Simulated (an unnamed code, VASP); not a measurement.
## PN in VASP and in the unnamed code

Contents of INCAR:

```
PREC = Accurate
ENCUT = 600
EDIFF = 1E-6
ISMEAR = 0
SIGMA = 0.1
LREAL = False
LASPH = True
NELM = 200
ALGO = Normal
ISIF = 2
LWAVE = False
LCHARG = False
ISPIN = 2
MAGMOM = 0 1
LORBIT = 11
GGA = PE
IVDW = 12
NBANDS = 16
GGA_COMPAT = False
```

KPOINTS

```
regular mesh
0
Gamma
  6 6 4
```

POSCAR

```
PN
1.0
    2.7245132600      0.0000000000      0.0000000000
    0.0000000000      2.7245132600      0.0000000000
    0.0000000000      0.0000000000      3.8974249300
P N
1 1
Direct
    0.0000000000      0.0000000000      0.0000000000
    0.5000000000      0.5000000000      0.5000000000
```

Input for the unnamed code:

```yaml
crystal:
  lattice:
    - [2.72451326, 0.0, 0.0]
    - [0.0, 2.72451326, 0.0]
    - [0.0, 0.0, 3.89742493]
  atoms:
    - { symbol: P, position: [0.0, 0.0, 0.0] }
    - { symbol: "N", position: [0.5, 0.5, 0.5], spin: 1.0 }
basis:
  ecutwfc: 420
kpoints:
  mp_grid: { grid: [6, 6, 4] }
hamiltonian:
  xc: pbe
  dispersion: d3bj
scf:
  occupations: { method: gaussian, width: 0.1 }
  lower_state_search: "off"
output:
  forces: true
  stress: true
  eigenvalues: true
  populations: true
magnetization:
  spin_polarized: true
```

Change from the starting cell: species swapped into the TiIn type (P4/mmm, No. 123).

Alike in both runs: task single point; functional PBE; dispersion D3(BJ); k mesh 6 × 6 × 4; occupations gaussian, width 0.1 eV; collinear spin.

```csv
,VASP,unnamed code
version,VASP 6.6.1,unnamed code
potentials or method,"VASP PAW PBE potentials, release 64 (P, N)","scalar-relativistic, plane waves, PAW"
plane-wave cutoff (eV),600,420
valence electrons in the cell,10,10
```

|  | VASP | unnamed code | unnamed code less VASP |
| --- | --- | --- | --- |
| gap on the k mesh at the Fermi level (eV) | none | none | - |
| pressure (GPa) | -24.6 | -25.6 | -0.98 |
| traceless stress, the component that is largest in VASP (GPa) | -4.81 | -3.81 | +0.998 |
| net moment per atom (μB) | 0.22 | 0.00 | -0.219 |
| size of the moment on the site where the two differ most (μB) | 0.34 | 0.00 | -0.340 |

The net moments are unlike, so the other rows may belong to different states. Site moments also hang on the region over which each program counts them. A gap of «none» marks a metal or a gap that the smearing closes. The unnamed code's warnings: seeded moment not kept.

The k mesh is coarse, so the values compare programs but aren't converged.

How long it took:

|  | VASP | unnamed code |
| --- | --- | --- |
| wall time | not given | 23 s |
| run on | 1 core | 1 thread |
| processor | Intel Xeon 8259CL | Arm Neoverse N1 |
| launch command | `mpirun -np 1 vasp_std > vasp.out` | `dft run input.yaml --threads 1 --pin off --max-ram 2560MiB --backend cpu --events-out ev --progress --plain --runs-dir out` |

Each run was timed once on a host shared with other jobs, which can slow it. A time includes anything else that the run computed. The unnamed code was a development build.
